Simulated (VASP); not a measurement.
Runs of VASP 6.6.1 on ZrO2. The structure is that of space group R-3m (No. 166), or close to it. The cells are those of the table. 

```csv
cell,gap on the mesh (eV),pressure (GPa),largest force (eV/Å)
"a = 3.512 Å, angles 65.4°, 3 atoms",3.26,-10.4,0.02
"a = 3.582 Å, angles 63.6°, 3 atoms",(b),-15.8,0.01
"a = 3.837 Å, angles 54.8°, 3 atoms",(a),(c),0.02
"a = 3.805 Å, angles 54.8°, 3 atoms",3.30,-9.2,0.02
"a = 3.552 Å, angles 63.6°, 3 atoms",3.22,-11.1,0.01
```

Alike in all rows: task single point; level PBEsol; potentials or basis VASP PAW PBE potentials, release 64 (Zr_sv, O); no spin polarisation; k mesh 8 × 8 × 8; cutoff (eV) 600; smearing gaussian 0.05 eV.

Question: Estimate the missing entries.

Answer: (a) 3.24; (b) 3.16; (c) -13.8.

Caveats: the PAW data sets were made with another functional, which shifts forces and pressure a little.

A k mesh can miss the band edges, and the runs leave out spin-orbit coupling on Zr.

Run times: 5 timed runs behind this (PBEsol single point; inputs of 3 atoms) took 19 to 27 s of wall time each (median 22 s), on one MPI rank of Intel Xeon 6975P-C (Granite Rapids). Launch command: `mpirun -np 1 vasp_std > vasp.out`. The hosts were shared, so the times are rough.
